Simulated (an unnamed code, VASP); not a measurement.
**Two plane-wave programs on SrLi2SnS4**

INCAR

```
SYSTEM = SrLi2SnS4
  PREC = Accurate
  ENCUT = 520
  EDIFF = 1E-6
  ISMEAR = 0
  SIGMA = 0.01
  LREAL = .FALSE.
  LASPH = .TRUE.
  NELM = 80
  ALGO = Normal
  ISIF = 2
  LWAVE = .FALSE.
  LCHARG = .FALSE.
  GGA = PE
  NBANDS = 37
```

KPOINTS

```
regular mesh
0
G
  4 4 4
  0 0 0
```

Contents of POSCAR:

```
SrLi2SnS4
1.0
   -3.3501644959      3.3501644959      4.0550355143
    3.3501644959     -3.3501644959      4.0550355143
    3.3501644959      3.3501644959     -4.0550355143
Li Sr Sn S
2 1 1 4
Direct
    0.2500000000      0.7500000000      0.5000000000
    0.7500000000      0.2500000000      0.5000000000
    0.5000000000      0.5000000000      0.0000000000
    0.0000000000      0.0000000000      0.0000000000
    0.0370007284      0.0370007284      0.4170733957
    0.9629992716      0.3800726673      0.0000000000
    0.6199273327      0.6199273327      0.5829266043
    0.3800726673      0.9629992716      0.0000000000
```

Input for the unnamed code:

```yaml
crystal:
  lattice:
    - [-3.3501644959, 3.3501644959, 4.0550355143]
    - [3.3501644959, -3.3501644959, 4.0550355143]
    - [3.3501644959, 3.3501644959, -4.0550355143]
  atoms:
    - { symbol: Li, position: [0.25, 0.75, 0.5] }
    - { symbol: Li, position: [0.75, 0.25, 0.5] }
    - { symbol: Sr, position: [0.5, 0.5, 0.0] }
    - { symbol: Sn, position: [0.0, 0.0, 0.0] }
    - { symbol: S, position: [0.0370007284, 0.0370007284, 0.4170733957] }
    - { symbol: S, position: [0.9629992716, 0.3800726673, 0.0] }
    - { symbol: S, position: [0.6199273327, 0.6199273327, 0.5829266043] }
    - { symbol: S, position: [0.3800726673, 0.9629992716, 0.0] }
kpoints:
  mp_grid: { grid: [4, 4, 4] }
hamiltonian:
  xc: pbe
scf:
  occupations: { method: fixed }
  n_extra_bands: 6
output:
  forces: true
  stress: true
  eigenvalues: true
```

Alike in both runs: task single point; functional PBE; k mesh 4 × 4 × 4; no spin polarisation.

|  | VASP | unnamed code |
| --- | --- | --- |
| version | VASP 6.6.1 | unnamed code |
| potentials or method | VASP PAW PBE potentials, release 64 (Li_sv, Sr_sv, Sn_d, S) | plane waves, PAW |
| plane-wave cutoff (eV) | 520 | 420 |
| occupations | gaussian, width 0.01 eV | fixed |
| valence electrons in the cell | 54 | 54 |

```tsv
	VASP	unnamed code	unnamed code less VASP
gap on the k mesh at the Fermi level (eV)	2.46	2.43	-0.021
rms of the force components (eV/Å)	0.009	0.000	-0.0084
```

Atom by atom the forces differ by 0.009 eV/Å (rms over components).

Noted on VASP's run: the cutoff is under 1.25 times that of the potentials, so the pressure is a little rough.

How long it took:

|  | unnamed code | VASP |
| --- | --- | --- |
| wall time | 3.6 s | not given |
| run on | 2 threads | 1 core |
| processor | Arm Neoverse V1 | virtual AMD Turin |
| launch command | `dft run input.yaml --threads 2 --pin off --max-ram 3686MiB --backend cpu --events-out ev --progress --plain --runs-dir out` | `mpirun -np 1 vasp_std > vasp.out` |

Each time is that of a single run on a host shared with other jobs, which can slow it. A time includes anything else that the run computed. The unnamed code was a development build. These times show the scale of the cost.
